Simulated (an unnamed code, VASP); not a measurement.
**TiO: VASP beside the unnamed code**

```
Ti O
1.0
     3.01580    0.00000    0.00000
    -1.50790    2.61176    0.00000
     0.00000    0.00000    2.89030
Ti O
1 1
Direct
  0.66667 0.33333 0.00000
  0.00000 0.00000 0.50000
```

Alike in both runs: functional r2SCAN; k mesh 6 × 6 × 6; occupations gaussian, width 0.1 eV; collinear spin; Hubbard terms Ti d U = 4.0 eV.

The unnamed code relaxed the structure, and its values are those at the end. VASP's run is a single point on that final structure, the one shown.

```csv
,VASP,unnamed code
version,VASP 6.6.1,unnamed code
potentials or method,"VASP PAW PBE potentials, release 64 (Ti_sv, O)","scalar-relativistic, plane waves, PAW"
plane-wave cutoff (eV),520,500
valence electrons in the cell,18,18
```

VASP gave:

* gap on the k mesh at the Fermi level (eV): none
* pressure (GPa): -20.8
* net moment per atom (μB): 0.00
* size of the moment on the site where the two differ most (μB): 0.00

Task: Which values does the unnamed code return?

Result: gap on the k mesh at the Fermi level (eV): none; pressure (GPa): 0.0; net moment per atom (μB): 1.00; size of the moment on the site where the two differ most (μB): 1.40.

The net moments are unlike, so the other rows may belong to different states. VASP's potentials were made for PBE, not for r2SCAN. Site moments also hang on the region over which each program counts them. The programs project onto different local orbitals, so the same U acts differently, and such runs can settle in different states. A gap of «none» marks a metal or a gap that the smearing closes. The unnamed code's warnings: filled band counts differ across k points.

The k mesh is coarse, so the values compare programs but aren't converged.

Time and hardware:

|  | VASP | unnamed code |
| --- | --- | --- |
| wall time | not given | 34 s |
| run on | 1 core | 1 thread |
| processor | Intel Xeon Platinum 8488C (Sapphire Rapids) | virtual AMD Turin (Zen 5) |
| launch command | `mpirun -np 1 vasp_std > vasp.out` | `dft run input.yaml --threads 1 --pin off --max-ram 2560MiB --backend cpu --events-out ev --progress --plain --runs-dir out` |

Each run was timed once on a shared host, so it is rough. The unnamed code's time covers its whole relaxation, of 6 steps. The unnamed code was a development build.
